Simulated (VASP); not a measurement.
Li: relaxation of cell and atoms with PBE

Li:

```xyz
1
Lattice="2.7326 0.0000 0.0000 0.0000 2.7326 0.0000 0.0000 0.0000 2.7326" Properties=species:S:1:pos:R:3 pbc="T T T"
Li    0.0000    0.0000    0.0000
```

The cell was generated, and may not be a known phase.

* Program: VASP 6.6.1
* Task: relaxation of cell and atoms
* Functional: PBE
* Potentials or basis: VASP PAW PBE potentials, release 64 (Li_sv)
* Cutoff: 600 eV
* k mesh: 6 × 6 × 6
* Occupations: gaussian, width 0.1 eV
* Spin: no spin polarisation
* Dipole correction: no
* Further INCAR settings: ALGO = Fast; EDIFF = 1e-07; IBRION = 2; EDIFFG = -0.04; NSW = 90; ISIF = 3

```
Pressure after relaxing : -0.2 GPa
Band gap on the k mesh  : zero (an odd number of electrons rules out a gap without spin polarisation)
```

Final structure:
```
Li
1.0
     2.73257    0.00000    0.00000
     0.00000    2.73257    0.00000
     0.00000    0.00000    2.73257
Li
1
Direct
  0.00000 0.00000 0.00000
```

Levels at points of the mesh, in eV from the Fermi level:
```csv
k point,band 1,band 2,band 3,band 4,band 5
"(0.00, 0.00, 0.00)",-46.90,-3.60,11.84,11.84,11.84
"(0.50, 0.00, 0.00)",-46.88,-0.82,1.91,14.76,14.76
"(0.50, 0.50, 0.00)",-46.86,3.05,3.05,5.58,8.22
"(0.50, 0.50, 0.50)",-46.84,6.56,6.56,6.56,10.01
```

Run time: 3 s on 1 thread of Intel(R) Xeon(R) Platinum 8559C (Emerald Rapids), on a shared host, peak memory 0.12 GiB.

Caveat: the k points lie up to 0.38 Å⁻¹ apart in the final cell, too coarse for converged energies and pressures of a metal; the cutoff is under 1.25 times the usual one of these potentials, so pressure, stress and relaxed cells hold a basis-set (Pulay) error.
